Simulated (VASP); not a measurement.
Write the native input for VASP 6.6.1 that does the following.

```yaml
Task: single point
Functional: PBE
Potentials_or_basis: VASP PAW PBE potentials, release 64 (Fe)
Cutoff: 520 eV
k_mesh: 11 × 11 × 1
Occupations: fermi-dirac, width 0.1 eV
Spin: collinear spin, ferromagnetic start
Starting_moments: "[2.5, 2.5, 2.5, 2.5] μB"
Dipole_correction: yes
Further_INCAR_settings: ALGO = Normal; EDIFF = 1e-07; NBANDS = 28
```

The structure of Fe lies in POSCAR:

```
Fe
1.0
    4.0041382849      0.0000000000      0.0000000000
   -2.0020691424      3.4676854750      0.0000000000
    0.0000000000      0.0000000000     18.4520000000
Fe
4
Direct
    0.0000000000      0.0000000000      0.4389190443
    0.3333333333      0.6666666667      0.4893965466
    0.6666666667      0.3333333333      0.5106034510
    0.0000000000      0.0000000000      0.5610809579
```

These files were run (other wordings do the same):

INCAR

```
SYSTEM = Fe
PREC     = Accurate       ! precision mode
ENCUT    = 520            ! plane-wave cutoff, eV
EDIFF    = 1E-7           ! SCF threshold, eV
ISMEAR   = -1             ! smearing method
SIGMA    = 0.1            ! smearing width, eV
LREAL    = .False.        ! projectors in reciprocal space
LASPH    = .True.         ! aspherical terms in the spheres
NELM     = 150            ! most SCF steps
ALGO     = Normal         ! electronic algorithm
ISIF     = 2              ! what is computed and relaxed
LWAVE    = .False.        ! write WAVECAR
LCHARG   = .False.        ! write CHGCAR
ISPIN    = 2              ! spin polarisation
MAGMOM   = 2.5 2.5 2.5 2.5 ! initial moments
LORBIT   = 11             ! projections on sites
LMAXMIX  = 4              ! l up to which the mixer works
LDIPOL   = .True.       
IDIPOL   = 3            
DIPOL    = 0.5 0.5 0.500
GGA      = PE             ! functional
NBANDS   = 28             ! bands
```

KPOINTS

```
Automatic mesh
0
Gamma
  11 11 1
  0 0 0
```

Potentials or basis: VASP PAW PBE potentials, release 64 (Fe).

The run is started by

```sh
$ cat potpaw_PBE.64/Fe/POTCAR > POTCAR
$ mpirun -np 1 vasp_std > vasp.out
```

It gave:

- Largest force: 0.036 eV/Å
- Net moment: 10.80 μB per cell
- Site moments: Fe +2.91, +2.33 μB
- Valence electrons inside the program's atomic spheres: Fe 6.98, 7.22

It took 11 min on 1 thread of Intel Xeon 6975P-C, with other jobs on the host, peak memory 0.52 GiB.
